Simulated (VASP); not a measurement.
# Au in VASP: single point with PBE

Aim: the single point of Au with PBE.

Everything below comes from runs of VASP 6.6.1. Logs are shortened: lines on timing, memory, paths and dates and some standing lists are left out, and cuts for length are marked.

### Step 1. The cell of the first run

The cell holds a sublattice, 3 atoms: a = 4.122 Å, b = 4.122 Å, c = 4.122 Å, α = 90.00°, β = 90.00°, γ = 90.00°.

### Step 2. Single point, PBE

File INCAR:

```
SYSTEM = Au
ALGO = Normal
EDIFF = 1E-6
ENCUT = 400
GGA = PE
GGA_COMPAT = .FALSE.
ISIF = 2
ISMEAR = 0
LASPH = .TRUE.
LCHARG = .TRUE.
LELF = .TRUE.
LREAL = .FALSE.
LVHAR = .TRUE.
LWAVE = .FALSE.
NBANDS = 24
NELM = 120
PREC = Accurate
SIGMA = 0.1
```

File KPOINTS:

```
k-points
0
G
  8 8 8
  0 0 0
```

File POSCAR:

```
Au
1.0
    4.1216315400      0.0000000000      0.0000000000
    0.0000000000      4.1216315400      0.0000000000
    0.0000000000      0.0000000000      4.1216315400
Au
3
Direct
    0.5000000000      0.0000000000      0.0000000000
    0.0000000000      0.5000000000      0.0000000000
    0.0000000000      0.0000000000      0.5000000000
```

Potentials or basis: VASP PAW PBE potentials, release 64 (Au).

Started as:

```
> cat potpaw_PBE.64/Au/POTCAR > POTCAR
> mpirun -np 1 vasp_std > vasp.out
```

OUTCAR:

```text
SYSTEM = Au
   EDIFF = 1E-6
   ENCUT = 400
   GGA = PE
   ISIF = 2
   ISMEAR = 0
   LASPH = .TRUE.
   LREAL = .FALSE.
   NELM = 120
   PREC = Accurate

 ion  position               nearest neighbor table
   1  0.500  0.000  0.000-   2 2.91   3 2.91   3 2.91   2 2.91   2 2.91   3 2.91   3 2.91   2 2.91

   2  0.000  0.500  0.000-   1 2.91   3 2.91   3 2.91   1 2.91   3 2.91   3 2.91   1 2.91   1 2.91

   3  0.000  0.000  0.500-   1 2.91   2 2.91   1 2.91   2 2.91   2 2.91   2 2.91   1 2.91   1 2.91

  LATTYP: Found a simple cubic cell.
 ALAT       =     4.1216315400

  Lattice vectors:

 A1 = (   4.1216315400,   0.0000000000,   0.0000000000)
 A2 = (   0.0000000000,   4.1216315400,   0.0000000000)
 A3 = (   0.0000000000,   0.0000000000,   4.1216315400)

Analysis of symmetry for initial positions (statically):
=====================================================================
 Subroutine PRICEL returns:
 Original cell was already a primitive cell.

 Routine SETGRP: Setting up the symmetry group for a
 simple cubic supercell.

 Subroutine GETGRP returns: Found 48 space group operations
 (whereof 48 operations were pure point group operations)
 out of a pool of 48 trial point group operations.

The static configuration has the point symmetry O_h .

Analysis of symmetry for dynamics (positions and initial velocities):
=====================================================================
 Subroutine PRICEL returns:
 Original cell was already a primitive cell.

 Routine SETGRP: Setting up the symmetry group for a
 simple cubic supercell.

 Subroutine GETGRP returns: Found 48 space group operations
 (whereof 48 operations were pure point group operations)
 out of a pool of 48 trial point group operations.

The dynamic configuration has the point symmetry O_h .

 Subroutine INISYM returns: Found 48 space group operations
 (whereof 48 operations are pure point group operations),
 and found     1 'primitive' translations

----------------------------------------------------------------------------------------

                                     Primitive cell

  volume of cell :      70.0176

  direct lattice vectors                    reciprocal lattice vectors
     4.121631540  0.000000000  0.000000000     0.242622367  0.000000000  0.000000000
     0.000000000  4.121631540  0.000000000     0.000000000  0.242622367  0.000000000
     0.000000000  0.000000000  4.121631540     0.000000000  0.000000000  0.242622367

  length of vectors
     4.121631540  4.121631540  4.121631540     0.242622367  0.242622367  0.242622367

[... 78 lines left out ...]
   LSORBIT =      F    spin-orbit coupling
   LASPH  =      T    aspherical Exc in radial PAW
   ENCUT  =  400.0 eV  29.40 Ry    5.42 a.u.   6.72  6.72  6.72*2*pi/ulx,y,z
   NELM   =    120;   NELMIN=  2; NELMDL= -5     # of ELM steps
   EDIFF  = 0.1E-05   stopping-criterion for ELM
   LREAL  =      F    real-space projection
   EDIFFG = 0.1E-04   stopping-criterion for IOM
   NSW    =      0    number of steps for IOM
   IBRION =     -1    ionic relax: 0-MD 1-quasi-New 2-CG
   NFREE  =      0    steps in history (QN), initial steepest desc. (CG)
   ISIF   =      2    stress and relaxation
   ISYM   =      2    0-nonsym 1-usesym 2-fastsym
   POTIM  = 0.5000    time-step for ionic-motion
   TEBEG  =    0.0;   TEEND  =   0.0 temperature during run
   PSTRESS=    0.0 pullay stress
   NELECT =      33.0000    total number of electrons
   NUPDOWN=      -1.0000    fix difference up-down
   EMIN   =  10.00;   EMAX   =-10.00  energy-range for DOS
   EFERMI =   0.00;   METHOD = LEGACY
   ISMEAR =     0;   SIGMA  =   0.10  broadening in eV -4-tet -1-fermi 0-gaus
   EFERMI_NEDOS =   21; number of points for ismear=-14 and -15
   IALGO  =     38    algorithm
   IMIX   =      4    mixing-type and parameters
     AMIX     =   0.40;   BMIX     =  1.00
     AMIX_MAG =   1.60;   BMIX_MAG =  1.00
  volume/ion in A,a.u.               =      23.34       157.50
  Fermi-wavevector in a.u.,A,eV,Ry     =   1.274022  2.407553 22.084058  1.623132
  Thomas-Fermi vector in A             =   2.406813
   LORBIT       =      0    0 simple, 1 ext, 2 COOP (PROOUT), +10 PAW based schemes
   GGA     = PE    functional components
   LHFCALC =     F    Hartree Fock is set to
   AEXX    =    0.0000 exact exchange contribution
   IVDW    =     0    specifies the selected vdW correction
   LEPSILON=     F    determine dielectric tensor
   LRPA    =     F    only Hartree local field effects (RPA)
 non-spin polarized calculation
 Gauss-broadening in eV      SIGMA  =   0.10
  energy-cutoff  :      400.00
  volume of cell :       70.02
 maximum number of plane-waves:      1328
 NGX is ok and might be reduce to    28
   NGX = 13   NGY = 13   NGZ = 13

 number of electron      33.0000018 magnetization

 Free energy of the ion-electron system (eV)
  ---------------------------------------------------
  ext. energy  EPLUGINS =         0.00000000
  ---------------------------------------------------
  free energy    TOTEN  =        -9.21453459 eV

  energy without entropy =       -9.21077635  energy(sigma->0) =       -9.21265547

 E-fermi :   5.0449     XC(G=0): -10.6670

 val. band max:        4.9525885113   @ k =   0.5000   0.5000   0.5000
 cond. band min:       5.0506145106   @ k =   0.5000   0.3750   0.2500
 fundamental gap:      0.0980259993
 Fermi energy:         5.0449493871

 k-point     1 :       0.0000    0.0000    0.0000
  band No.  band energies     occupation
      1      -2.5791      2.00000
      2      -0.2579      2.00000
      3      -0.0468      2.00000
      4      -0.0468      2.00000
      5      -0.0468      2.00000
      6       0.4045      2.00000
[... 637 lines left out ...]
     23      15.7960      0.00000
     24      16.8265      0.00000

 [... further k-points ...]
[... 5 lines left out ...]
  --------------------------------------------------------------------------------------
  -------------------------------------------------------------------------------------
  Total       -3.7146019     -3.7146019     -3.7146019     -0.0000000     -0.0000000     -0.0000000
  in kB      -84.9993023    -84.9993023    -84.9993023     -0.0000000     -0.0000000     -0.0000000
  external PRESSURE =     -84.9993023 kB  Pullay stress =       0.0000000 kB

 VOLUME and BASIS-vectors are now :
 -----------------------------------------------------------------------------
  energy-cutoff  :      400.00
  volume of cell :       70.02
      direct lattice vectors                 reciprocal lattice vectors
     4.121631540  0.000000000  0.000000000     0.242622367  0.000000000  0.000000000
     0.000000000  4.121631540  0.000000000     0.000000000  0.242622367  0.000000000
     0.000000000  0.000000000  4.121631540     0.000000000  0.000000000  0.242622367

 POSITION                                       TOTAL-FORCE (eV/Angst)
 -----------------------------------------------------------------------------------
      2.06082      0.00000      0.00000         0.000000      0.000000      0.000000
      0.00000      2.06082      0.00000         0.000000      0.000000      0.000000
      0.00000      0.00000      2.06082         0.000000      0.000000      0.000000
 -----------------------------------------------------------------------------------
    total drift:                               -0.000000      0.000000     -0.000000

  FREE ENERGIE OF THE ION-ELECTRON SYSTEM (eV)
  ---------------------------------------------------
  free  energy   TOTEN  =        -9.2145345901 eV

  energy  without entropy=       -9.2107763507  energy(sigma->0) =       -9.21265547
```

OSZICAR:

```text
N       E                     dE             d eps       ncg     rms          rms(c)
DAV:   1     0.161289982430E+03    0.16129E+03   -0.13851E+04  1680   0.102E+03
DAV:   2    -0.700328648979E+01   -0.16829E+03   -0.15686E+03  1888   0.244E+02
DAV:   3    -0.994621913901E+01   -0.29429E+01   -0.29192E+01  1976   0.325E+01
DAV:   4    -0.996665209218E+01   -0.20433E-01   -0.20431E-01  2024   0.286E+00
DAV:   5    -0.996695827641E+01   -0.30618E-03   -0.30618E-03  2016   0.381E-01    0.927E+00
DAV:   6    -0.924205244333E+01    0.72491E+00   -0.18566E+00  1824   0.104E+01    0.652E+00
DAV:   7    -0.921858390359E+01    0.23469E-01   -0.69173E-02  2024   0.184E+00    0.377E+00
DAV:   8    -0.921452831761E+01    0.40556E-02   -0.38377E-03  1872   0.391E-01    0.289E-01
DAV:   9    -0.921450626734E+01    0.22050E-04   -0.69025E-05  2088   0.573E-02    0.367E-02
DAV:  10    -0.921453476416E+01   -0.28497E-04   -0.19334E-05  1896   0.326E-02    0.856E-03
DAV:  11    -0.921453459007E+01    0.17409E-06   -0.24996E-07  1480   0.303E-03
   1 F= -.92145346E+01 E0= -.92126555E+01  d E =-.375824E-02
```

Run time: 26 s. Hardware: 1 thread of Intel Xeon Platinum 8375C at 2.90GHz (Ice Lake), shared host; peak memory 0.17 GiB.

Results:

| Item | Value |
| --- | --- |
| Free energy | -9.2145 eV |
| Pressure | -8.5 GPa |

Caveat: spin-orbit coupling is left out, which moves the levels of the heavy elements.
